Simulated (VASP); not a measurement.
The system is MgMnAl4O8.

```xyz
14
Lattice="0.0000 4.0403 4.0403 4.0403 0.0000 4.0403 4.0403 4.0403 0.0000" Properties=species:S:1:pos:R:3 pbc="T T T"
Mn    4.0403    4.0403    8.0806
Mg    2.0202    2.0202    2.0202
Al    5.0473    5.0473    5.0473
Al    5.0473    3.0333    3.0333
Al    3.0333    3.0333    5.0473
Al    3.0333    5.0473    3.0333
O     3.1388    3.1388    3.1388
O     6.9420    5.1789    5.1789
O     4.9418    4.9418    3.1388
O     5.1789    6.9420    5.1789
O     3.1388    4.9418    4.9418
O     6.9420    6.9420    6.9420
O     4.9418    3.1388    4.9418
O     5.1789    5.1789    6.9420
```

Base run:

| Item | Value |
| --- | --- |
| Program | VASP 6.6.1 |
| Functional | PBEsol |
| Potentials or basis | VASP PAW PBE potentials, release 64 (Mn_pv, Mg, Al, O) |
| Cutoff | 600 eV |
| k mesh | 4 × 4 × 4 |
| Occupations | gaussian, width 0.05 eV |
| Spin | collinear spin, ferromagnetic start |
| Starting moments | [4.3, 0.0, 0.01, 0.01, 0.01, 0.01, 0.05, 0.08, 0.05, 0.08, 0.05, 0.08, 0.05, 0.08] μB |
| Fixed moment | 5.5 μB |
| Hubbard terms | Mn d U = 3.5 eV |

Its results: pressure 8.7 GPa; site moments Mn +4.53; Mg +0.01; Al +0.01; O +0.04, +0.06 (each value once) μB; largest force 0.158 eV/Å.

Q: The run is repeated on the same cell with these changes: fixed moment from 5.5 μB to 5 μB; moments at the start from [4.3, 0.0, 0.01, 0.01, 0.01, 0.01, 0.05, to [4.29, 0.0, 0.0, 0.0, 0.0, 0.0, 0.0, 0.0. What comes out?

A: Pressure 6.1 GPa; site moments Mn +4.51; Mg +0.00; Al +0.01; O +0.00, +0.03 (each value once) μB; largest force 0.065 eV/Å.

Caveats: the cell stands under pressure; the PAW data sets were made with another functional, which shifts forces and pressure a little; the total moment is fixed, so each spin has its own Fermi level and the state may be an excited one; a cell with one magnetic atom can't hold antiferromagnetic order, which such compounds often take.

Cost: of two timed runs behind this (PBEsol+U single point; inputs of 14 atoms), the shorter needed 3.7 min of wall time and the longer 3.8 min, on one MPI rank of virtual AMD Turin. Launch command: `mpirun -np 1 vasp_std > vasp.out`. The hosts were shared, so the times are rough.
